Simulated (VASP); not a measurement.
**Si (a cell with a defect): single point with PBEsol**

Si (a cell with a defect):

```
Si
1.0
     0.00000    5.43000    5.43000
     5.43000    0.00000    5.43000
     5.43000    5.43000    0.00000
Si
17
Direct
  0.99691 0.99781 0.99150
  0.08639 0.14023 0.13269
  0.99804 0.99794 0.50562
  0.13432 0.11992 0.61945
  0.99691 0.51332 0.99150
  0.13385 0.62580 0.11410
  0.02480 0.49350 0.48775
  0.13432 0.62586 0.61945
  0.45741 0.01683 0.00849
  0.61815 0.11943 0.11298
  0.50620 0.98878 0.49887
  0.61932 0.11955 0.64112
  0.50569 0.50555 0.98277
  0.61816 0.64897 0.11298
  0.50620 0.50570 0.49886
  0.65118 0.61812 0.61213
  0.69644 0.27021 0.26268
```

| Property | Result |
| --- | --- |
| Program | VASP 6.6.1 |
| Task | single point |
| Functional | PBEsol |
| Potentials or basis | VASP PAW PBE potentials, release 64 (Si) |
| Cutoff | 400 eV |
| k mesh | 2 × 2 × 2 |
| Occupations | fermi-dirac, width 0.02 eV |
| Spin | no spin polarisation |

```json
{"Pressure": "3.1 GPa", "Largest force": "0.258 eV/Å", "Band gap on the k mesh": "zero (bands 34 and 35 overlap by 0.14 eV)"}
```

Forces in eV/Å, atoms in the order of the input:
```
Si   0.032  0.013  0.019
Si  -0.085  0.088  0.086
Si  -0.011 -0.034  0.011
Si   0.027 -0.029 -0.033
Si  -0.019  0.013 -0.032
Si   0.032 -0.029 -0.032
Si   0.037 -0.045 -0.036
Si   0.032 -0.030 -0.028
Si  -0.070  0.083  0.069
Si   0.084  0.021  0.019
Si   0.028 -0.022 -0.029
Si  -0.018 -0.087  0.018
Si   0.019 -0.041 -0.019
Si  -0.017  0.020 -0.083
Si   0.029 -0.021 -0.028
Si   0.050 -0.050 -0.050
Si  -0.149  0.150  0.148
```

Stress tensor (GPa, compression positive):
```
 3.12  0.24  0.21
 0.24  3.13 -0.24
 0.21 -0.24  3.12
```

Levels at points of the mesh, in eV from the Fermi level:
```
           k point  band 30  band 31  band 32  band 33  band 34  band 35  band 36  band 37  band 38  band 39
(0.00, 0.00, 0.00)    -1.58    -0.81    -0.72    -0.72    -0.42    -0.13    -0.12     0.07     0.07     0.50
(0.50, 0.00, 0.00)    -1.48    -1.48    -1.31    -1.31    -0.34     0.40     0.40     1.05     1.05     1.22
(0.00, 0.50, 0.00)    -1.48    -1.38    -1.36    -1.14    -0.21     0.28     0.75     0.79     0.89     1.31
(0.00, 0.00, 0.50)    -1.48    -1.38    -1.36    -1.14    -0.21     0.27     0.75     0.80     0.89     1.31
(0.50, 0.50, 0.50)    -1.48    -1.38    -1.35    -1.14    -0.21     0.28     0.75     0.79     0.89     1.31
(0.50, 0.50, 0.00)    -1.96    -1.91    -1.76    -0.89     0.01     0.57     1.11     1.23     1.25     1.90
(0.00, 0.50, 0.50)    -1.96    -1.91    -1.76    -0.88     0.01     0.57     1.11     1.23     1.25     1.90
(0.50, 0.00, 0.50)    -1.96    -1.91    -1.76    -0.89     0.02     0.57     1.10     1.23     1.25     1.90
```

Run time: 100 s on 1 thread of Intel Xeon 8481C (shared host), peak memory 0.34 GiB.

Caveat: the k points lie up to 0.50 Å⁻¹ apart; the PAW data sets were made with another functional, which shifts forces and pressure a little.
